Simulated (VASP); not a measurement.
Runs of VASP 6.6.1 on CuI. The structure is that of space group F-43m (No. 216), or close to it. The cells are those of the table. 

```tsv
task	cell	cutoff (eV)	gap on the mesh (eV)	pressure (GPa)
single point	a = 4.229 Å, angles 60.0°, 2 atoms	520	(c)	(a)
relaxation of the atoms	atoms relaxed from a = 4.341 Å, angles 60.0°, 2 atoms	520	1.51	-2.2
single point	a = 4.314 Å, angles 60.0°, 2 atoms	520	1.56	-1.6
single point	a = 4.341 Å, angles 60.0°, 2 atoms	520	1.51	-2.2
single point	a = 4.258 Å, angles 60.0°, 2 atoms	520	1.68	0.0
single point	a = 4.171 Å, angles 60.0°, 2 atoms	520	1.87	3.2
relaxation of cell and atoms	relaxed from a = 4.287 Å, angles 60.0°, 2 atoms	600	1.68	0.1
single point	a = 4.200 Å, angles 60.0°, 2 atoms	520	(b)	2.0
```

Alike in all rows: level r2SCAN; potentials or basis VASP PAW PBE potentials, release 64 (Cu, I); no spin polarisation; k mesh 8 × 8 × 8; smearing fermi-dirac 0.02 eV.

Problem. Fill in the values left out.

Solution. (a) 0.9; (b) 1.80; (c) 1.74.

Caveats: the PAW data sets were made with another functional, which shifts forces and pressure a little; spin-orbit coupling is left out, which moves the levels of the heavy elements; the relaxation stopped at its first step, so nothing moved (at least some runs); the cell stands under pressure (at least some runs).

A k mesh can miss the band edges, and the runs leave out spin-orbit coupling on I.

Wall times with 2 atoms in the input: r2SCAN single point (6 runs), 30 to 98 s each; r2SCAN relaxation, 55 s; r2SCAN cell relaxation, 2 min. They ran on one MPI rank of various Intel Xeon processors. Launch command: `mpirun -np 1 vasp_std > vasp.out`. This isn't a like-for-like benchmark. The hosts were shared, so the times are rough.
